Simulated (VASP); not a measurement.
Here is a VASP 6.6.1 calculation.

The input INCAR:

```
SYSTEM = CmSe2
ALGO = Normal ; EDIFF = 1E-6
ENCUT = 520 ; GGA = PS
ISIF = 2 ; ISMEAR = 0
ISPIN = 2 ; LASPH = .True.
LCHARG = .True. ; LDAU = .True.
LDAUJ = 0 0 ; LDAUL = 3 -1
LDAUPRINT = 1 ; LDAUTYPE = 2
LDAUU = 6 0 ; LELF = .True.
LMAXMIX = 6 ; LORBIT = 11
LREAL = .False. ; LVHAR = .True.
LWAVE = .False. ; MAGMOM = 6 6 0 0 0 0
NBANDS = 43 ; NELM = 150
PREC = Accurate ; SIGMA = 0.05
```

KPOINTS

```
k-points
0
Gamma
  5 5 3
  0 0 0
```

Contents of POSCAR:

```
CmSe2
1.0
    4.3024139615      0.0000000000      0.0000000000
    0.0000000000      4.3024139615      0.0000000000
    0.0000000000      0.0000000000      7.5852290926
Cm Se
2 4
Direct
    0.5000000000      0.0000000000      0.2058000000
    0.0000000000      0.5000000000      0.7942000000
    0.5000000000      0.0000000000      0.6497000000
    0.0000000000      0.5000000000      0.3503000000
    0.0000000000      0.0000000000      0.0000000000
    0.5000000000      0.5000000000      0.0000000000
```

Potentials or basis: VASP PAW PBE potentials, release 64 (Cm, Se).

Launch:

```bash
$ cat potpaw_PBE.64/Cm/POTCAR potpaw_PBE.64/Se/POTCAR > POTCAR
$ mpirun -np 1 vasp_std > vasp.out
```

Question: Predict the site moments.

Answer: Cm +6.92; Se -0.10, -0.08 (each value once) μB.

Question: Estimate the pressure.

Answer: 11.1 GPa.

Question: Estimate the largest force.

Answer: 5.339 eV/Å.

Stress tensor (GPa, compression positive):
```
 9.59  0.00  0.00
 0.00  9.59  0.00
 0.00  0.00 14.08
```

Caveat: the magnetic or orbital state may not be the lowest; the cell stands under pressure; the PAW data sets were made with another functional, which shifts forces and pressure a little.

The PBEsol+U single point behind this (6 atoms in its input) needed 6.9 min of wall time on one MPI rank of Intel Xeon Platinum 8259CL (Skylake/Cascade Lake). The host was shared, so the time is rough.
